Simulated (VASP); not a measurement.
Crystal: CdSiN2.

```xyz
4
Lattice="3.1173 0.0000 0.0000 -1.5587 2.6997 0.0000 0.0000 0.0000 5.7446" Properties=species:S:1:pos:R:3 pbc="T T T"
Cd    0.0000    1.7998    0.0616
Si    1.5587    0.8999    3.0079
N     0.0000    1.7998    2.3549
N     1.5587    0.8999    4.6286
```

Base run:

```yaml
Program: VASP 6.6.1
Functional: PBE
Potentials_or_basis: VASP PAW PBE potentials, release 64 (Cd, Si, N)
Cutoff: 600 eV
k_mesh: 12 × 12 × 4
Occupations: fermi-dirac, width 0.02 eV
Spin: no spin polarisation
```

Its results: band gap on the k mesh zero (filled and empty bands touch); pressure 5.5 GPa; largest force 0.318 eV/Å.

Task: The run is repeated on the same cell with these changes: functional from PBE to r2SCAN; cutoff from 600 eV to 660 eV. What comes out?

Result: Band gap on the k mesh zero (filled and empty bands touch); pressure 1.3 GPa; largest force 0.180 eV/Å.

Caveats: semilocal functionals underestimate gaps, and a narrow one can read as zero; the cell stands under pressure (at least some runs); the PAW data sets were made with another functional, which shifts forces and pressure a little (at least some runs).

Wall-clock times with 4 atoms in the input: PBE single point, 2.6 min; r2SCAN single point, 9.4 min. They ran on one MPI rank of Intel Xeon 8259CL. Launch command: `mpirun -np 1 vasp_std > vasp.out`. This isn't a like-for-like benchmark. The hosts were shared with other jobs.
